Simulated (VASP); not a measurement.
# Hf (P6_3/mmc) in VASP: further runs

Hf is run at these levels: PBE; tasks: relaxation of cell and atoms, single point.

All numbers are computed with VASP 6.6.1; they aren't measurements. Logs are shortened: lines on timing, memory, paths and dates and some standing lists are left out, and cuts for length are marked.

## 1. The cell of the first run

Symmetry: P6_3/mmc, No. 194, hexagonal system. The conventional cell has a = 4.993 Å, b = 4.993 Å, c = 4.896 Å, α = 90.00°, β = 90.00°, γ = 120.00°. Within 3.2 Å of Hf (site symmetry -6m2) lie 5 Hf at 2.45 to 2.88 Å. Hf (site symmetry -6m2) has 15 Hf at 2.88 to 3.78 Å within 3.8 Å.

## 2. Relaxation of cell and atoms, PBE

Contents of INCAR:

```
PREC = Accurate
ENCUT = 600
EDIFF = 1E-7
ISMEAR = 0
SIGMA = 0.1
LREAL = F
LASPH = T
NELM = 100
ALGO = Normal
ISIF = 3
LWAVE = F
LCHARG = F
GGA = PE
IBRION = 2
NSW = 90
EDIFFG = -0.04
```

Contents of KPOINTS:

```
regular mesh
0
Gamma
  6 6 4
```

Contents of POSCAR:

```
Hf
1.0
    4.9933899351      0.0000000000      0.0000000000
   -2.4966949675      4.3244025348      0.0000000000
    0.0000000000      0.0000000000      4.8958623707
Hf
4
Direct
    0.0000000000      0.0000000000      0.2500000000
    0.0000000000      0.0000000000      0.7500000000
    0.3333333333      0.6666666667      0.7500000000
    0.6666666667      0.3333333333      0.2500000000
```

Potentials or basis: VASP PAW PBE potentials, release 64 (Hf_pv).

Started as:

```
> cat potpaw_PBE.64/Hf_pv/POTCAR > POTCAR
> mpirun -np 1 vasp_std > vasp.out
```

OUTCAR:

```text
PREC = Accurate
   ENCUT = 600
   EDIFF = 1E-7
   ISMEAR = 0
   LREAL = F
   LASPH = T
   NELM = 100
   ISIF = 3
   GGA = PE
   IBRION = 2
   NSW = 90
   EDIFFG = -0.04

 ion  position               nearest neighbor table
   1  0.000  0.000  0.250-   2 2.45   2 2.45   4 2.88   4 2.88   4 2.88   3 3.78   3 3.78   3 3.78
                             3 3.78   3 3.78   3 3.78
   2  0.000  0.000  0.750-   1 2.45   1 2.45   3 2.88   3 2.88   3 2.88   4 3.78   4 3.78   4 3.78
                             4 3.78   4 3.78   4 3.78
   3  0.333  0.667  0.750-   2 2.88   2 2.88   2 2.88   1 3.78   1 3.78   4 3.78   4 3.78   4 3.78
                             4 3.78   1 3.78   1 3.78   1 3.78   1 3.78   4 3.78   4 3.78
   4  0.667  0.333  0.250-   1 2.88   1 2.88   1 2.88   2 3.78   2 3.78   3 3.78   3 3.78   3 3.78
                             3 3.78   2 3.78   2 3.78   2 3.78   2 3.78   3 3.78   3 3.78

  LATTYP: Found a hexagonal cell.
 ALAT       =     4.9933899351
 C/A-ratio  =     0.9804686664

  Lattice vectors:

 A1 = (   4.9933899351,   0.0000000000,   0.0000000000)
 A2 = (  -2.4966949675,   4.3244025348,   0.0000000000)
 A3 = (   0.0000000000,   0.0000000000,   4.8958623707)

Analysis of symmetry for initial positions (statically):
=====================================================================
 Subroutine PRICEL returns:
 Original cell was already a primitive cell.

 Routine SETGRP: Setting up the symmetry group for a
 hexagonal supercell.

 Subroutine GETGRP returns: Found 24 space group operations
 (whereof 12 operations were pure point group operations)
 out of a pool of 24 trial point group operations.

The static configuration has the point symmetry D_3d.
 The point group associated with its full space group is D_6h.

Analysis of symmetry for dynamics (positions and initial velocities):
=====================================================================
 Subroutine PRICEL returns:
 Original cell was already a primitive cell.

 Routine SETGRP: Setting up the symmetry group for a
 hexagonal supercell.

 Subroutine GETGRP returns: Found 24 space group operations
 (whereof 12 operations were pure point group operations)
 out of a pool of 24 trial point group operations.

The dynamic configuration has the point symmetry D_3d.
 The point group associated with its full space group is D_6h.

 Subroutine INISYM returns: Found 24 space group operations
 (whereof 12 operations are pure point group operations),
 and found     1 'primitive' translations

----------------------------------------------------------------------------------------

                                     Primitive cell

  volume of cell :     105.7185

  direct lattice vectors                    reciprocal lattice vectors
     4.993389935  0.000000000  0.000000000     0.200264753  0.115622909  0.000000000
    -2.496694967  4.324402535  0.000000000     0.000000000  0.231245818  0.000000000
     0.000000000  0.000000000  4.895862371     0.000000000  0.000000000  0.204254108

  length of vectors
     4.993389935  4.993389935  4.895862371     0.231245818  0.231245818  0.204254108

  position of ions in fractional coordinates (direct lattice)
     0.000000000  0.000000000  0.250000000
     0.000000000  0.000000000  0.750000000
     0.333333333  0.666666667  0.750000000
     0.666666667  0.333333333  0.250000000

  ion indices of the primitive-cell ions
   primitive index   ion index
                 1           1
                 2           2
                 3           3
                 4           4

----------------------------------------------------------------------------------------

 KPOINTS: regular mesh

Automatic generation of k-mesh.
 Grid dimensions read from file:
 generate k-points for:    6    6    4

 Generating k-lattice:

  Cartesian coordinates                     Fractional coordinates (reciprocal lattice)
     0.033377459  0.019270485  0.000000000     0.166666667  0.000000000  0.000000000
     0.000000000  0.038540970  0.000000000     0.000000000  0.166666667  0.000000000
     0.000000000  0.000000000  0.051063527     0.000000000  0.000000000  0.250000000

  Length of vectors
     0.038540970  0.038540970  0.051063527

  Shift w.r.t. Gamma in fractional coordinates (k-lattice)
     0.000000000  0.000000000  0.000000000

 Subroutine IBZKPT returns following result:
 ===========================================

 Found     21 irreducible k-points:

 Following reciprocal coordinates:
            Coordinates               Weight
  0.000000  0.000000  0.000000      1.000000
  0.166667  0.000000  0.000000      6.000000
  0.333333  0.000000  0.000000      6.000000
  0.500000 -0.000000  0.000000      3.000000
  0.166667  0.166667  0.000000      6.000000
  0.333333  0.166667  0.000000     12.000000
[... 13 lines left out ...]
  0.333333  0.166667  0.500000     12.000000
  0.333333  0.333333  0.500000      2.000000
   k-points           NKPTS =     21   k-points in BZ     NKDIM =     21   number of bands    NBANDS=     24
   number of dos      NEDOS =    301   number of ions     NIONS =      4
   total plane-waves  NPLWV =  64000
   dimension x,y,z NGX =    40 NGY =   40 NGZ =   40
   dimension x,y,z NGXF=    80 NGYF=   80 NGZF=   80
   ions per type =               4
   NGX,Y,Z   is equivalent  to a cutoff of  13.32, 13.32, 13.58 a.u.
   NGXF,Y,Z  is equivalent  to a cutoff of  26.63, 26.63, 27.17 a.u.
 SYSTEM =  unknown system
   PREC   = accura    normal or accurate (medium, high low for compatibility)
   ISTART =      0    job   : 0-new  1-cont  2-samecut
   ICHARG =      2    charge: 1-file 2-atom 10-const
   ISPIN  =      1    spin polarized calculation?
   LNONCOLLINEAR =      F non collinear calculations
   LSORBIT =      F    spin-orbit coupling
   LASPH  =      T    aspherical Exc in radial PAW
   ENCUT  =  600.0 eV  44.10 Ry    6.64 a.u.   9.97  9.97  9.78*2*pi/ulx,y,z
   NELM   =    100;   NELMIN=  2; NELMDL= -5     # of ELM steps
   EDIFF  = 0.1E-06   stopping-criterion for ELM
   LREAL  =      F    real-space projection
   EDIFFG = -.4E-01   stopping-criterion for IOM
   NSW    =     90    number of steps for IOM
   IBRION =      2    ionic relax: 0-MD 1-quasi-New 2-CG
   NFREE  =      1    steps in history (QN), initial steepest desc. (CG)
   ISIF   =      3    stress and relaxation
   ISYM   =      2    0-nonsym 1-usesym 2-fastsym
   POTIM  = 0.5000    time-step for ionic-motion
   TEBEG  =    0.0;   TEEND  =   0.0 temperature during run
   PSTRESS=    0.0 pullay stress
   NELECT =      40.0000    total number of electrons
   NUPDOWN=      -1.0000    fix difference up-down
   EMIN   =  10.00;   EMAX   =-10.00  energy-range for DOS
   EFERMI =   0.00;   METHOD = LEGACY
   ISMEAR =     0;   SIGMA  =   0.10  broadening in eV -4-tet -1-fermi 0-gaus
   EFERMI_NEDOS =   21; number of points for ismear=-14 and -15
   IALGO  =     38    algorithm
   IMIX   =      4    mixing-type and parameters
     AMIX     =   0.40;   BMIX     =  1.00
     AMIX_MAG =   1.60;   BMIX_MAG =  1.00
  volume/ion in A,a.u.               =      26.43       178.36
  Fermi-wavevector in a.u.,A,eV,Ry     =   1.184071  2.237571 19.075710  1.402025
  Thomas-Fermi vector in A             =   2.320293
   LORBIT       =      0    0 simple, 1 ext, 2 COOP (PROOUT), +10 PAW based schemes
   GGA     = PE    functional components
   LHFCALC =     F    Hartree Fock is set to
   AEXX    =    0.0000 exact exchange contribution
   IVDW    =     0    specifies the selected vdW correction
   LEPSILON=     F    determine dielectric tensor
   LRPA    =     F    only Hartree local field effects (RPA)
 conjugate gradient relaxation of ions
 non-spin polarized calculation
 Gauss-broadening in eV      SIGMA  =   0.10
  energy-cutoff  :      600.00
  volume of cell :      105.72
 maximum number of plane-waves:      3558
 NGX is ok and might be reduce to    40

--------------------------------------- Ionic step        1  -------------------------------------------

 number of electron      40.0000002 magnetization

 Free energy of the ion-electron system (eV)
  ---------------------------------------------------
  ext. energy  EPLUGINS =         0.00000000
  ---------------------------------------------------
  free energy    TOTEN  =       -34.10743311 eV

  energy without entropy =      -34.06969934  energy(sigma->0) =      -34.08856623

 E-fermi :   3.3859     XC(G=0): -10.3578

 val. band max:        3.3800328762   @ k =   0.3333   0.3333   0.2500
 cond. band min:       3.3861288913   @ k =   0.3333   0.1667   0.2500
 fundamental gap:      0.0060960151
 Fermi energy:         3.3858544866

 k-point     1 :       0.0000    0.0000    0.0000
  band No.  band energies     occupation
      1     -28.2601      2.00000
      2     -27.8853      2.00000
      3     -27.8795      2.00000
      4     -27.8795      2.00000
      5     -27.8787      2.00000
      6     -27.8787      2.00000
[... 16 lines left out ...]
     23       3.9382      0.00000
     24       5.0238      0.00000

 k-point     2 :       0.1667    0.0000    0.0000
  band No.  band energies     occupation
      1     -28.2523      2.00000
      2     -27.9107      2.00000
      3     -27.8895      2.00000
      4     -27.8895      2.00000
      5     -27.8611      2.00000
      6     -27.8585      2.00000
[... 656 lines left out ...]
 VOLUME and BASIS-vectors are now :
 -----------------------------------------------------------------------------
  energy-cutoff  :      600.00
  volume of cell :      107.80
      direct lattice vectors                 reciprocal lattice vectors
     4.986177871 -0.000000000 -0.000000000     0.200554418  0.115790147  0.000000000
    -2.493088936  4.318156704  0.000000000     0.000000000  0.231580294  0.000000000
    -0.000000000 -0.000000000  5.006765139     0.000000000 -0.000000000  0.199729760

 POSITION                                       TOTAL-FORCE (eV/Angst)
 -----------------------------------------------------------------------------------
     -0.00000     -0.00000      1.25169         0.000000      0.000000      0.000000
     -0.00000     -0.00000      3.75507         0.000000     -0.000000     -0.000000
     -0.00000      2.87877      3.75507         0.000000     -0.000000     -0.000000
      2.49309      1.43939      1.25169        -0.000000      0.000000      0.000000
 -----------------------------------------------------------------------------------
    total drift:                                0.000000     -0.000000      0.000000

  FREE ENERGIE OF THE ION-ELECTRON SYSTEM (eV)
  ---------------------------------------------------
  free  energy   TOTEN  =       -34.1453174950 eV

  energy  without entropy=      -34.1086383002  energy(sigma->0) =      -34.12697790

--------------------------------------- Ionic step        5  -------------------------------------------

 number of electron      39.9999995 magnetization

 Free energy of the ion-electron system (eV)
  ---------------------------------------------------
  ext. energy  EPLUGINS =         0.00000000
  ---------------------------------------------------
  free energy    TOTEN  =       -34.14562663 eV

  energy without entropy =      -34.10880929  energy(sigma->0) =      -34.12721796

 E-fermi :   3.3091     XC(G=0): -10.2932

 val. band max:        3.3084962418   @ k =   0.3333   0.1667   0.2500
 cond. band min:       3.3091898670   @ k =   0.0000   0.0000   0.2500
 fundamental gap:      0.0006936252
 Fermi energy:         3.3091183791

 k-point     1 :       0.0000    0.0000    0.0000
  band No.  band energies     occupation
      1     -28.1580      2.00000
      2     -27.9583      2.00000
      3     -27.9583      2.00000
      4     -27.9541      2.00000
      5     -27.9541      2.00000
      6     -27.9324      2.00000
[... 16 lines left out ...]
     23       3.8569      0.00000
     24       4.7632      0.00000

 k-point     2 :       0.1667    0.0000    0.0000
  band No.  band energies     occupation
      1     -28.1445      2.00000
      2     -27.9868      2.00000
      3     -27.9636      2.00000
      4     -27.9380      2.00000
      5     -27.9361      2.00000
      6     -27.9240      2.00000
[... 542 lines left out ...]
 VOLUME and BASIS-vectors are now :
 -----------------------------------------------------------------------------
  energy-cutoff  :      600.00
  volume of cell :      107.32
      direct lattice vectors                 reciprocal lattice vectors
     4.975078739 -0.000000000 -0.000000000     0.201001844  0.116048469  0.000000000
    -2.487539370  4.308544574  0.000000000     0.000000000  0.232096937  0.000000000
    -0.000000000 -0.000000000  5.006722818     0.000000000 -0.000000000  0.199731448

 POSITION                                       TOTAL-FORCE (eV/Angst)
 -----------------------------------------------------------------------------------
     -0.00000     -0.00000      1.25168        -0.000000      0.000000      0.000000
     -2.48754      4.30854      3.75504        -0.000000      0.000000      0.000000
     -0.00000      2.87236      3.75504        -0.000000     -0.000000     -0.000000
      2.48754      1.43618      1.25168         0.000000      0.000000      0.000000
 -----------------------------------------------------------------------------------
    total drift:                                0.000000     -0.000000      0.000000

  FREE ENERGIE OF THE ION-ELECTRON SYSTEM (eV)
  ---------------------------------------------------
  free  energy   TOTEN  =       -34.1456266320 eV

  energy  without entropy=      -34.1088092875  energy(sigma->0) =      -34.12721796

 reached required accuracy - stopping structural energy minimisation
```

Run time: 2.4 min. Hardware: 1 thread of Intel Xeon 6975P-C (Granite Rapids), shared host; peak memory 0.27 GiB.

Results:

```
Free energy                           : -34.1456 eV
Relaxed volume                        : 26.83 Å³/atom
Relaxed cell                          : a = 4.975 Å, b = 4.975 Å, c = 5.007 Å, α = 90.00°, β = 90.00°, γ = 120.00°
Space group after relaxing (to 0.1 Å) : P6_3/mmc (No. 194)
Energy gained by relaxing             : 9.5 meV/atom
Ionic steps                           : 5
Pressure after relaxing               : 0.1 GPa
Band gap on the k mesh                : zero (bands 20 and 21 overlap by 1.04 eV)
```

Step by step:
| step | energy change (eV) | largest force (eV/Å) | pressure (GPa) | volume (Å³) |
| --- | --- | --- | --- | --- |
| 1 | 0.0000 | 0.0000 | 1.48 | 105.72 |
| 2 | -0.0180 | 0.0000 | -1.31 | 109.44 |
| 3 | -0.0379 | 0.0000 | -0.22 | 107.84 |
| 4 | -0.0379 | 0.0000 | -0.19 | 107.80 |
| 5 | -0.0382 | 0.0000 | 0.10 | 107.32 |

Final structure:
```cif
data_structure
_symmetry_space_group_name_H-M 'P 1'
_symmetry_Int_Tables_number 1
_cell_length_a 4.9751
_cell_length_b 4.9751
_cell_length_c 5.0067
_cell_angle_alpha 90.000
_cell_angle_beta 90.000
_cell_angle_gamma 120.000
_cell_volume 107.32
loop_
_atom_site_label
_atom_site_type_symbol
_atom_site_fract_x
_atom_site_fract_y
_atom_site_fract_z
_atom_site_occupancy
Hf1 Hf 0.00000 0.00000 0.25000 1
Hf2 Hf 0.00000 0.00000 0.75000 1
Hf3 Hf 0.33333 0.66667 0.75000 1
Hf4 Hf 0.66667 0.33333 0.25000 1
```

Caveat: spin-orbit coupling is left out, which moves the levels of the heavy elements.

## 3. Single point, PBE

This run uses another cell than the first one, of 26.84 Å³/atom.

Contents of INCAR:

```
  ALGO = Fast
  EDIFF = 1E-6
  ENCUT = 520
  GGA = PE
  ISIF = 2
  ISMEAR = 0
  LASPH = T
  LCHARG = T
  LELF = T
  LREAL = F
  LVHAR = T
  LWAVE = F
  NBANDS = 28
  NELM = 60
  PREC = Accurate
  SIGMA = 0.1
```

Contents of KPOINTS:

```
k-points
0
Gamma
  12 12 10
```

Contents of POSCAR:

```
Hf
1.0
    4.9973757955      0.0000000000      0.0000000000
   -2.4986878978      4.3278543912      0.0000000000
    0.0000000000      0.0000000000      4.9632609203
Hf
4
Direct
    0.0000000000      0.0000000000      0.2500000000
    0.0000000000      0.0000000000      0.7500000000
    0.3333333333      0.6666666667      0.7500000000
    0.6666666667      0.3333333333      0.2500000000
```

Potentials or basis: VASP PAW PBE potentials, release 64 (Hf_pv).

Started as:

```
> cat potpaw_PBE.64/Hf_pv/POTCAR > POTCAR
> mpirun -np 1 vasp_std > vasp.out
```

Wall time 3.7 min (1 thread of Intel Xeon 6975P-C (Granite Rapids), shared host); peak memory 0.41 GiB.

Results (log left out):

```yaml
Free_energy: -34.1867 eV
Pressure: -0.4 GPa
Band_gap_on_the_k_mesh: zero (bands 20 and 21 overlap by 1.01 eV)
```

Levels at points of the mesh, in eV from the Fermi level:
| k point | band 17 | band 18 | band 19 | band 20 | band 21 | band 22 | band 23 | band 24 |
| --- | --- | --- | --- | --- | --- | --- | --- | --- |
| (0.00, 0.00, 0.00) | -1.70 | -0.35 | -0.35 | 0.11 | 0.11 | 0.55 | 0.55 | 1.54 |
| (0.50, 0.00, 0.00) | -2.04 | -1.15 | -0.46 | -0.15 | 0.02 | 0.40 | 0.42 | 0.65 |
| (0.00, 0.00, 0.50) | -1.02 | -1.02 | 0.75 | 0.75 | 0.75 | 0.75 | 1.26 | 1.26 |
| (0.50, 0.00, 0.50) | -1.02 | -1.02 | -0.86 | -0.86 | 0.01 | 0.01 | 1.29 | 1.29 |

Caveat: spin-orbit coupling is left out, which moves the levels of the heavy elements.
